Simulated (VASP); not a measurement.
# Bi2Se3 in VASP: single point with r2SCAN

Aim: the single point of Bi2Se3 with r2SCAN.

Program: VASP 6.6.1. These are calculated values, not measurements. Logs are shortened: lines on timing, memory, paths and dates and some standing lists are left out, and cuts for length are marked.

**1. The cell of the first run**

The cell holds a slab with vacuum, 5 atoms: a = 4.205 Å, b = 4.205 Å, c = 25.420 Å, α = 90.00°, β = 90.00°, γ = 120.00°.

**2. Single point, r2SCAN**

POSCAR

```
Bi2Se3
1.0
    0.0000000000      4.2051741868      0.0000000000
   -3.6417876731     -2.1025870934      0.0000000000
    0.0000000000      0.0000000000     25.4200000000
Se Bi
3 2
Direct
    0.6666666667      0.3333333333      0.4351129451
   -0.0000000192     -0.0000000220      0.5704848710
    0.3333333061      0.6666666426      0.7061740564
    0.3333333416      0.6666666878      0.4950998894
    0.6666666323      0.3333333181      0.6464769611
```

INCAR.step1

```
SYSTEM = Bi2Se3
PREC = Accurate
ENCUT = 440
ISMEAR = 0
SIGMA = 0.04
LREAL = .FALSE.
LASPH = .TRUE.
NELM = 120
LDIPOL = .TRUE.
IDIPOL = 3
DIPOL = 0.5 0.5 0.571
NBANDS = 32
GGA = PE
ALGO = Normal
EDIFF = 1E-5
LWAVE = .TRUE.
LCHARG = .FALSE.
GGA_COMPAT = .FALSE.
NELMDL = -8
```

INCAR.step2

```
SYSTEM = Bi2Se3
PREC = Accurate
ENCUT = 440
EDIFF = 1E-6
ISMEAR = 0
SIGMA = 0.04
LREAL = .FALSE.
LASPH = .TRUE.
NELM = 120
ALGO = Normal
ISIF = 2
LWAVE = .FALSE.
LCHARG = .FALSE.
LDIPOL = .TRUE.
IDIPOL = 3
DIPOL = 0.5 0.5 0.571
METAGGA = R2SCAN
LMIXTAU = .TRUE.
NBANDS = 32
ISTART = 1
GGA_COMPAT = .FALSE.
```

KPOINTS

```
regular mesh
0
G
  9 9 1
  0 0 0
```

Potentials or basis: VASP PAW PBE potentials, release 64 (Se, Bi_d).

Run with:

```bash
> cat potpaw_PBE.64/Se/POTCAR potpaw_PBE.64/Bi_d/POTCAR > POTCAR
> cp INCAR.step1 INCAR
> mpirun -np 1 vasp_std > vasp.out
> cp INCAR.step2 INCAR
> mpirun -np 1 vasp_std > vasp.out
```

OUTCAR:

```text
SYSTEM = Bi2Se3
   PREC = Accurate
   ENCUT = 440
   EDIFF = 1E-6
   ISMEAR = 0
   LREAL = .FALSE.
   LASPH = .TRUE.
   NELM = 120
   ISIF = 2
   METAGGA = R2SCAN
   ISTART = 1

 ion  position               nearest neighbor table
   1  0.667  0.333  0.435-   4 2.87   4 2.87   4 2.87
   2  1.000  1.000  0.570-   4 3.09   4 3.09   4 3.09   5 3.10   5 3.10   5 3.10
   3  0.333  0.667  0.706-   5 2.86   5 2.86   5 2.86
   4  0.333  0.667  0.495-   1 2.87   1 2.87   1 2.87   2 3.09   2 3.09   2 3.09
   5  0.667  0.333  0.646-   3 2.86   3 2.86   3 2.86   2 3.10   2 3.10   2 3.10

  LATTYP: Found a hexagonal cell.
 ALAT       =     4.2051741868
 C/A-ratio  =     6.0449339007

  Lattice vectors:

 A1 = (   0.0000000000,   4.2051741868,   0.0000000000)
 A2 = (  -3.6417876731,  -2.1025870934,   0.0000000000)
 A3 = (   0.0000000000,   0.0000000000,  25.4200000000)

Analysis of symmetry for initial positions (statically):
=====================================================================
 Subroutine PRICEL returns:
 Original cell was already a primitive cell.

 Routine SETGRP: Setting up the symmetry group for a
 hexagonal supercell.

 Subroutine GETGRP returns: Found  6 space group operations
 (whereof  6 operations were pure point group operations)
 out of a pool of 24 trial point group operations.

The static configuration has the point symmetry C_3v.

Analysis of symmetry for dynamics (positions and initial velocities):
=====================================================================
 Subroutine PRICEL returns:
 Original cell was already a primitive cell.

 Routine SETGRP: Setting up the symmetry group for a
 hexagonal supercell.

 Subroutine GETGRP returns: Found  6 space group operations
 (whereof  6 operations were pure point group operations)
 out of a pool of 24 trial point group operations.

The dynamic configuration has the point symmetry C_3v.

 Subroutine INISYM returns: Found  6 space group operations
 (whereof  6 operations are pure point group operations),
 and found     1 'primitive' translations

----------------------------------------------------------------------------------------

                                     Primitive cell

  volume of cell :     389.2908

  direct lattice vectors                    reciprocal lattice vectors
     0.000000000  4.205174187  0.000000000    -0.137295209  0.237802278  0.000000000
    -3.641787673 -2.102587093  0.000000000    -0.274590418  0.000000000  0.000000000
     0.000000000  0.000000000 25.420000000     0.000000000  0.000000000  0.039339103

  length of vectors
     4.205174187  4.205174187 25.420000000     0.274590418  0.274590418  0.039339103

  position of ions in fractional coordinates (direct lattice)
     0.666666667  0.333333333  0.435112945
     0.999999981  0.999999978  0.570484871
     0.333333306  0.666666643  0.706174056
     0.333333342  0.666666688  0.495099889
     0.666666632  0.333333318  0.646476961

  ion indices of the primitive-cell ions
   primitive index   ion index
                 1           1
                 2           2
                 3           3
                 4           4
                 5           5

----------------------------------------------------------------------------------------

 KPOINTS: regular mesh

Automatic generation of k-mesh.
 Grid dimensions read from file:
 generate k-points for:    9    9    1

 Generating k-lattice:

  Cartesian coordinates                     Fractional coordinates (reciprocal lattice)
    -0.015255023  0.026422475  0.000000000     0.111111111  0.000000000  0.000000000
    -0.030510046  0.000000000  0.000000000     0.000000000  0.111111111  0.000000000
     0.000000000  0.000000000  0.039339103     0.000000000  0.000000000  1.000000000

  Length of vectors
     0.030510046  0.030510046  0.039339103

  Shift w.r.t. Gamma in fractional coordinates (k-lattice)
     0.000000000  0.000000000  0.000000000

 Subroutine IBZKPT returns following result:
 ===========================================

 Found     12 irreducible k-points:

 Following reciprocal coordinates:
            Coordinates               Weight
  0.000000  0.000000  0.000000      1.000000
  0.111111  0.000000  0.000000      6.000000
  0.222222  0.000000  0.000000      6.000000
  0.333333  0.000000  0.000000      6.000000
  0.444444  0.000000  0.000000      6.000000
  0.111111  0.111111  0.000000      6.000000
  0.222222  0.111111  0.000000     12.000000
  0.333333  0.111111  0.000000     12.000000
  0.444444  0.111111  0.000000      6.000000
  0.222222  0.222222  0.000000      6.000000
  0.333333  0.222222  0.000000     12.000000
  0.333333  0.333333  0.000000      2.000000
   k-points           NKPTS =     12   k-points in BZ     NKDIM =     12   number of bands    NBANDS=     32
   number of dos      NEDOS =    301   number of ions     NIONS =      5
   total plane-waves  NPLWV = 162000
   dimension x,y,z NGX =    30 NGY =   30 NGZ =  180
   dimension x,y,z NGXF=    60 NGYF=   60 NGZF=  360
   ions per type =               3   2
   NGX,Y,Z   is equivalent  to a cutoff of  11.86, 11.86, 11.77 a.u.
   NGXF,Y,Z  is equivalent  to a cutoff of  23.72, 23.72, 23.54 a.u.
 SYSTEM =  Bi2Se3
   PREC   = accura    normal or accurate (medium, high low for compatibility)
   ISTART =      1    job   : 0-new  1-cont  2-samecut
   ICHARG =      0    charge: 1-file 2-atom 10-const
   ISPIN  =      1    spin polarized calculation?
   LNONCOLLINEAR =      F non collinear calculations
   LSORBIT =      F    spin-orbit coupling
   LASPH  =      T    aspherical Exc in radial PAW
   ENCUT  =  440.0 eV  32.34 Ry    5.69 a.u.   7.19  7.19 43.48*2*pi/ulx,y,z
   NELM   =    120;   NELMIN=  2; NELMDL=  0     # of ELM steps
   EDIFF  = 0.1E-05   stopping-criterion for ELM
   LREAL  =      F    real-space projection
   EDIFFG = 0.1E-04   stopping-criterion for IOM
   NSW    =      0    number of steps for IOM
   IBRION =     -1    ionic relax: 0-MD 1-quasi-New 2-CG
   NFREE  =      0    steps in history (QN), initial steepest desc. (CG)
   ISIF   =      2    stress and relaxation
   ISYM   =      2    0-nonsym 1-usesym 2-fastsym
   POTIM  = 0.5000    time-step for ionic-motion
   TEBEG  =    0.0;   TEEND  =   0.0 temperature during run
   PSTRESS=    0.0 pullay stress
   NELECT =      48.0000    total number of electrons
   NUPDOWN=      -1.0000    fix difference up-down
   EMIN   =  10.00;   EMAX   =-10.00  energy-range for DOS
   EFERMI =   0.00;   METHOD = LEGACY
   ISMEAR =     0;   SIGMA  =   0.04  broadening in eV -4-tet -1-fermi 0-gaus
   EFERMI_NEDOS =   21; number of points for ismear=-14 and -15
   IALGO  =     38    algorithm
   IMIX   =      4    mixing-type and parameters
     AMIX     =   0.40;   BMIX     =  1.00
     AMIX_MAG =   1.60;   BMIX_MAG =  1.00
  volume/ion in A,a.u.               =      77.86       525.41
  Fermi-wavevector in a.u.,A,eV,Ry     =   0.814824  1.539794  9.033429  0.663938
  Thomas-Fermi vector in A             =   1.924801
   LORBIT       =      0    0 simple, 1 ext, 2 COOP (PROOUT), +10 PAW based schemes
   METAGGA = R2SCAN    functional components
   LHFCALC =     F    Hartree Fock is set to
   AEXX    =    0.0000 exact exchange contribution
   IVDW    =     0    specifies the selected vdW correction
   LEPSILON=     F    determine dielectric tensor
   LRPA    =     F    only Hartree local field effects (RPA)
 non-spin polarized calculation
 Gauss-broadening in eV      SIGMA  =   0.04
  energy-cutoff  :      440.00
  volume of cell :      389.29
 maximum number of plane-waves:      8187
 NGX is ok and might be reduce to    30
   NGX = 15   NGY = 15   NGZ = 87

 number of electron      47.9999997 magnetization

 dipolmoment           0.000000      0.000000     -0.003228 electrons x Angstroem

 Free energy of the ion-electron system (eV)
  ---------------------------------------------------
  ext. energy  EPLUGINS =         0.00000000
  ---------------------------------------------------
  free energy    TOTEN  =      -161.98879993 eV

  energy without entropy =     -161.98879993  energy(sigma->0) =     -161.98879993

 E-fermi :  -2.3128     XC(G=0):  -3.9937

 val. band max:       -2.4898089599   @ k =   0.2222   0.0000   0.0000
 cond. band min:      -1.4238684901   @ k =   0.0000   0.0000   0.0000
 fundamental gap:      1.0659404698
 Fermi energy:        -2.3128077674

 k-point     1 :       0.0000    0.0000    0.0000
  band No.  band energies     occupation
      1     -25.7634      2.00000
      2     -25.7634      2.00000
      3     -25.7572      2.00000
      4     -25.7458      2.00000
      5     -25.7458      2.00000
      6     -25.7351      2.00000
[... 24 lines left out ...]
     31       3.6767      0.00000
     32       3.7957      0.00000

 k-point     2 :       0.1111    0.0000    0.0000
  band No.  band energies     occupation
      1     -25.7655      2.00000
      2     -25.7612      2.00000
      3     -25.7554      2.00000
      4     -25.7470      2.00000
      5     -25.7456      2.00000
      6     -25.7371      2.00000
[... 24 lines left out ...]
     31       3.8372      0.00000
     32       3.8904      0.00000

 k-point     3 :       0.2222    0.0000    0.0000
  band No.  band energies     occupation
      1     -25.7714      2.00000
      2     -25.7570      2.00000
      3     -25.7528      2.00000
      4     -25.7477      2.00000
      5     -25.7437      2.00000
      6     -25.7428      2.00000
[... 24 lines left out ...]
     31       3.5231      0.00000
     32       4.2198      0.00000

 k-point     4 :       0.3333    0.0000    0.0000
  band No.  band energies     occupation
      1     -25.7786      2.00000
      2     -25.7552      2.00000
      3     -25.7546      2.00000
      4     -25.7497      2.00000
      5     -25.7433      2.00000
      6     -25.7387      2.00000
[... 24 lines left out ...]
     31       2.9822      0.00000
     32       4.7580      0.00000

 k-point     5 :       0.4444    0.0000    0.0000
  band No.  band energies     occupation
      1     -25.7835      2.00000
      2     -25.7567      2.00000
      3     -25.7550      2.00000
      4     -25.7538      2.00000
      5     -25.7399      2.00000
      6     -25.7343      2.00000
[... 24 lines left out ...]
     31       3.0823      0.00000
     32       5.0565      0.00000

 k-point     6 :       0.1111    0.1111    0.0000
  band No.  band energies     occupation
      1     -25.7687      2.00000
      2     -25.7593      2.00000
      3     -25.7524      2.00000
      4     -25.7485      2.00000
      5     -25.7443      2.00000
      6     -25.7402      2.00000
[... 24 lines left out ...]
     31       3.9817      0.00000
     32       4.0627      0.00000

 k-point     7 :       0.2222    0.1111    0.0000
  band No.  band energies     occupation
      1     -25.7743      2.00000
      2     -25.7574      2.00000
      3     -25.7519      2.00000
      4     -25.7478      2.00000
      5     -25.7452      2.00000
      6     -25.7401      2.00000
[... 24 lines left out ...]
     31       3.5005      0.00000
     32       4.4438      0.00000

 k-point     8 :       0.3333    0.1111    0.0000
  band No.  band energies     occupation
      1     -25.7797      2.00000
      2     -25.7571      2.00000
      3     -25.7539      2.00000
      4     -25.7505      2.00000
      5     -25.7425      2.00000
      6     -25.7361      2.00000
[... 24 lines left out ...]
     31       3.1091      0.00000
     32       5.0232      0.00000

 k-point     9 :       0.4444    0.1111    0.0000
  band No.  band energies     occupation
      1     -25.7819      2.00000
      2     -25.7574      2.00000
      3     -25.7547      2.00000
      4     -25.7523      2.00000
      5     -25.7397      2.00000
      6     -25.7351      2.00000
[... 24 lines left out ...]
     31       3.0817      0.00000
     32       5.2019      0.00000

 k-point    10 :       0.2222    0.2222    0.0000
  band No.  band energies     occupation
      1     -25.7759      2.00000
      2     -25.7596      2.00000
      3     -25.7493      2.00000
      4     -25.7488      2.00000
      5     -25.7459      2.00000
      6     -25.7368      2.00000
[... 24 lines left out ...]
     31       4.1147      0.00000
     32       4.1724      0.00000

 k-point    11 :       0.3333    0.2222    0.0000
  band No.  band energies     occupation
      1     -25.7768      2.00000
      2     -25.7615      2.00000
      3     -25.7499      2.00000
      4     -25.7478      2.00000
      5     -25.7426      2.00000
      6     -25.7375      2.00000
[... 24 lines left out ...]
     31       3.9129      0.00000
     32       5.3482      0.00000

 k-point    12 :       0.3333    0.3333    0.0000
  band No.  band energies     occupation
      1     -25.7738      2.00000
      2     -25.7648      2.00000
      3     -25.7461      2.00000
      4     -25.7437      2.00000
      5     -25.7426      2.00000
      6     -25.7420      2.00000
[... 24 lines left out ...]
     31       5.2193      0.00000
     32       5.2328      0.00000

------------------------ aborting loop because EDIFF is reached ----------------------------------------

 vacuum level on the upper side and lower side of the slab       (xc-potential included)        -0.029         0.011

  FORCE on cell =-STRESS in cart. coord.  units (eV):
  Direction    XX          YY          ZZ          XY          YZ          ZX
  --------------------------------------------------------------------------------------
  -------------------------------------------------------------------------------------
  Total       -0.8781157     -0.8781157      0.1279656      0.0000000      0.0000000      0.0000000
  in kB       -3.6140002     -3.6140002      0.5266591      0.0000000      0.0000000      0.0000000
  external PRESSURE =      -2.2337804 kB  Pullay stress =       0.0000000 kB

 VOLUME and BASIS-vectors are now :
 -----------------------------------------------------------------------------
  energy-cutoff  :      440.00
  volume of cell :      389.29
      direct lattice vectors                 reciprocal lattice vectors
     0.000000000  4.205174187  0.000000000    -0.137295209  0.237802278  0.000000000
    -3.641787673 -2.102587093  0.000000000    -0.274590418  0.000000000  0.000000000
     0.000000000  0.000000000 25.420000000     0.000000000  0.000000000  0.039339103

 POSITION                                       TOTAL-FORCE (eV/Angst)
 -----------------------------------------------------------------------------------
     -1.21393      2.10259     11.06057         0.000000      0.000000      0.001228
     -3.64179      2.10259     14.50173        -0.000000      0.000000      0.047765
     -2.42786     -0.00000     17.95094        -0.000000      0.000000      0.037682
     -2.42786     -0.00000     12.58544        -0.000000     -0.000000     -0.052484
     -1.21393      2.10259     16.43344        -0.000000      0.000000     -0.034191
 -----------------------------------------------------------------------------------
    total drift:                               -0.000036      0.000158      0.000464

  FREE ENERGIE OF THE ION-ELECTRON SYSTEM (eV)
  ---------------------------------------------------
  free  energy   TOTEN  =      -161.9887999304 eV

  energy  without entropy=     -161.9887999304  energy(sigma->0) =     -161.98879993

 vacuum level on the upper side and lower side of the slab         3.767         3.807
```

It took 14 min on 1 thread of Intel Xeon 8481C, shared host; peak memory 0.48 GiB.

Results:

| Quantity | Value |
| --- | --- |
| Free energy | -161.9888 eV |
| Largest force | 0.052 eV/Å |
| Band gap on the k mesh | 1.07 eV (least direct gap 1.49 eV) |

Forces in eV/Å, atoms in the order of the input:
```
Se   0.000  0.000  0.001
Se   0.000  0.000  0.048
Se   0.000  0.000  0.038
Bi   0.000  0.000 -0.052
Bi   0.000  0.000 -0.034
```

Caveat: the PAW data sets were made with another functional, which shifts forces and pressure a little; spin-orbit coupling is left out, which moves the levels of the heavy elements.
